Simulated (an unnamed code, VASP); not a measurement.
## Two plane-wave programs on Cs

INCAR

```
SYSTEM = Cs
PREC = Accurate
ENCUT = 520
EDIFF = 1E-7
ISMEAR = 0
SIGMA = 0.15
LREAL = .False.
LASPH = .True.
NELM = 100
ALGO = Fast
ISIF = 2
LWAVE = .False.
LCHARG = .False.
GGA = CA
NBANDS = 10
```

Contents of KPOINTS:

```
regular mesh
0
Gamma
  12 12 12
  0 0 0
```

The input POSCAR:

```
Cs
1.0
   -2.7500754600      2.7913265919      4.0972389800
    2.7500754600     -2.7913265919      4.0972389800
    2.7500754600      2.7913265919     -4.0972389800
Cs
1
Direct
    0.0000000000      0.0000000000      0.0000000000
```

Input for the unnamed code:

```yaml
crystal:
  lattice:
    - [-2.75007546, 2.7913265919, 4.09723898]
    - [2.75007546, -2.7913265919, 4.09723898]
    - [2.75007546, 2.7913265919, -4.09723898]
  atoms:
    - { symbol: Cs, position: [0.0, 0.0, 0.0] }
basis:
  ecutwfc: 420
kpoints:
  mp_grid: { grid: [12, 12, 12] }
hamiltonian:
  xc: lda
scf:
  occupations: { method: gaussian, width: 0.15 }
output:
  forces: true
  stress: true
  eigenvalues: true
```

Change from the starting cell: strain +0.0150 x Voigt [0, 1, 0, 0, 0, 0], atoms carried along.

Alike in both runs: task single point; functional LDA; k mesh 12 × 12 × 12; occupations gaussian, width 0.15 eV; no spin polarisation.

|  | VASP | unnamed code |
| --- | --- | --- |
| version | VASP 6.6.1 | unnamed code |
| potentials or method | VASP PAW LDA potentials, release 64 (Cs_sv) | scalar-relativistic, plane waves, PAW |
| plane-wave cutoff (eV) | 520 | 420 |
| valence electrons in the cell | 9 | 9 |

```csv
,VASP,unnamed code,unnamed code less VASP
gap on the k mesh at the Fermi level (eV),none,none,-
pressure (GPa),-0.4,-0.4,+0.01
```

LDA's correlation is that of Perdew and Zunger in VASP and of Perdew and Wang (1992) in the unnamed code. A gap of «none» marks a metal or a gap that the smearing closes.

Neither program's run includes spin-orbit coupling.
